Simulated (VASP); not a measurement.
Here is a VASP 6.6.1 calculation.

File INCAR:

```
PREC     = Accurate       # precision mode
ENCUT    = 500            # plane-wave cutoff, eV
EDIFF    = 1E-6           # SCF threshold, eV
ISMEAR   = 0              # smearing method
SIGMA    = 0.02           # smearing width, eV
LREAL    = False          # projectors in reciprocal space
LASPH    = True           # aspherical terms in the spheres
NELM     = 120            # most SCF steps
ALGO     = Normal         # electronic algorithm
ISIF     = 2              # what is computed and relaxed
LWAVE    = False          # write WAVECAR
LCHARG   = False          # write CHGCAR
GGA      = PE             # functional
NBANDS   = 11             # bands
GGA_COMPAT= False
```

Contents of KPOINTS:

```
regular mesh
0
Gamma
  10 10 10
```

Contents of POSCAR:

```
Si
1.0
    0.0000000000      2.7347957593      2.7347957593
    2.7347957593      0.0000000000      2.7347957593
    2.7347957593      2.7347957593      0.0000000000
Si
2
Direct
    0.7500000000      0.7500000000      0.7500000000
    0.5000000000      0.5000000000      0.5000000000
```

Potentials or basis: VASP PAW PBE potentials, release 64 (Si).

The run is started by

```bash
$ cat potpaw_PBE.64/Si/POTCAR > POTCAR
$ mpirun -np 1 vasp_std > vasp.out
```

Q: Predict the band gap on the k mesh.

A: 0.62 eV (least direct gap 2.56 eV).

Q: Estimate the pressure.

A: 0.0 GPa.

A k mesh can miss the band edges. Expect the measured gap to be larger: semilocal functionals such as PBE lack the derivative discontinuity.

Time and hardware: the PBE single point behind this (2 atoms in its input) took 27 s on one MPI rank of Intel Xeon 8481C. The host was shared with other jobs.
